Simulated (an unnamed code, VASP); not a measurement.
**Two plane-wave programs on ZrN2**

```
Zr N
1.0
    -2.06783    2.06783    5.17013
     2.06783   -2.06783    5.17013
     2.06783    2.06783   -5.17013
Zr N
2 4
Cartesian
  0.0000 0.0000 0.0000
  0.0000 2.0678 2.5851
  0.0000 0.0000 8.1595
  0.0000 0.0000 2.1807
  0.0000 2.0678 4.7658
  0.0000 2.0678 0.4043
```

Alike in both runs: functional LDA; k mesh 12 × 12 × 12; occupations gaussian, width 0.1 eV; no spin polarisation.

The unnamed code relaxed the structure, and its values are those at the end. VASP's run is a single point on that final structure, the one shown.

|  | VASP | unnamed code |
| --- | --- | --- |
| version | VASP 6.6.1 | unnamed code |
| potentials or method | VASP PAW LDA potentials, release 64 (Zr_sv, N), cutoff 520 eV | scalar-relativistic, plane waves, PAW |
| valence electrons in the cell | 44 | 44 |

|  | VASP | unnamed code | unnamed code less VASP |
| --- | --- | --- | --- |
| gap on the k mesh at the Fermi level (eV) | none | none | - |
| pressure (GPa) | 0.4 | 0.0 | -0.41 |
| rms of the force components (eV/Å) | 0.007 | 0.000 | -0.0066 |

LDA's correlation is that of Perdew and Zunger in VASP and of Perdew and Wang (1992) in the unnamed code. A gap of «none» marks a metal or a gap that the smearing closes.

Cost of the runs:

|  | unnamed code | VASP |
| --- | --- | --- |
| wall time | 110 s | not given |
| run on | 1 thread | 1 core |
| processor | virtual AMD Turin (Zen 5) | AMD EPYC 7R13 (Zen 3) |
| launch command | `dft run input.yaml --threads 1 --pin off --max-ram 2560MiB --backend cpu --events-out ev --progress --plain --runs-dir out` | `mpirun -np 1 vasp_std > vasp.out` |

Each run was timed once on a shared host, so it is rough. The unnamed code's time covers its whole relaxation, of 8 steps. The unnamed code was a development build. These times show the scale of the cost.
